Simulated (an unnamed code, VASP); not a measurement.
Two plane-wave programs on Ti2B2Os

The input INCAR:

```
SYSTEM = Ti2B2Os
PREC = Accurate
ENCUT = 600
EDIFF = 1E-6
ISMEAR = 0
SIGMA = 0.1
LREAL = .False.
LASPH = .True.
NELM = 60
ALGO = Normal
ISIF = 3
LWAVE = .False.
LCHARG = .False.
GGA = PE
IBRION = 2
NSW = 90
EDIFFG = -0.04
```

KPOINTS

```
Automatic mesh
0
Gamma
  6 6 4
  0 0 0
```

The input POSCAR:

```
Ti2B2Os
1.0
    3.3253943400      0.0000000000      0.0000000000
    0.0000000000      3.3253943400      0.0000000000
    0.0000000000      0.0000000000      5.9558396800
Ti B Os
2 2 1
Direct
    0.0000000000      0.5000000000      0.5000000000
    0.5000000000      0.0000000000      0.5000000000
    0.0000000000      0.0000000000      0.3925172800
    0.0000000000      0.0000000000      0.6074827200
    0.0000000000      0.0000000000      0.0000000000
```

Input for the unnamed code:

```yaml
crystal:
  lattice:
    - [3.32539434, 0.0, 0.0]
    - [0.0, 3.32539434, 0.0]
    - [0.0, 0.0, 5.95583968]
  atoms:
    - { symbol: Ti, position: [0.0, 0.5, 0.5] }
    - { symbol: Ti, position: [0.5, 0.0, 0.5] }
    - { symbol: B, position: [0.0, 0.0, 0.39251728] }
    - { symbol: B, position: [0.0, 0.0, 0.60748272] }
    - { symbol: Os, position: [0.0, 0.0, 0.0] }
basis:
  ecutwfc: 420
kpoints:
  mp_grid: { grid: [6, 6, 4] }
hamiltonian:
  xc: pbe
scf:
  occupations: { method: gaussian, width: 0.1 }
  lower_state_search: "off"
output:
  forces: true
  stress: true
  eigenvalues: true
relax:
  adjacent_minimum: "off"
  f_tol: 0.04
  max_steps: 70
  cell: { stress_tol: 0.4 }
```

Alike in both runs: task relaxation of cell and atoms; functional PBE; k mesh 6 × 6 × 4; occupations gaussian, width 0.1 eV; no spin polarisation.

```csv
,VASP,unnamed code
version,VASP 6.6.1,unnamed code
potentials or method,"VASP PAW PBE potentials, release 64 (Ti_sv, B, Os), cutoff 600 eV","scalar-relativistic, plane waves, PAW"
valence electrons in the cell,38,46
```

```tsv
	VASP	unnamed code	unnamed code less VASP
gap on the k mesh at the Fermi level, each at its own relaxed structure (eV)	none	none	-
relaxed volume (Å³/atom)	18.62	18.67	+0.049
relaxed cell length with the largest relative difference (Å)	4.132	4.140	+0.0075
```

A gap of «none» marks a metal or a gap that the smearing closes. VASP's potentials hold 38 valence electrons a cell and the unnamed code's 46, so a difference there can come from the potentials and not from the codes.

Spin-orbit coupling is off throughout. Noted on VASP's run: the volume moved by over 15 %.

Run times:

|  | unnamed code | VASP |
| --- | --- | --- |
| wall time | 86 s | not given |
| run on | 1 thread | 1 core |
| processor | Arm Neoverse N1 | Intel Xeon 6975P-C (Granite Rapids) |
| launch command | `dft run input.yaml --threads 1 --pin off --max-ram 2560MiB --backend cpu --events-out ev --progress --plain --runs-dir out` | `mpirun -np 1 vasp_std > vasp.out` |

Each run was timed once on a host shared with other jobs, which can slow it. The unnamed code's time covers its whole relaxation, of 11 steps. The unnamed code was a development build.
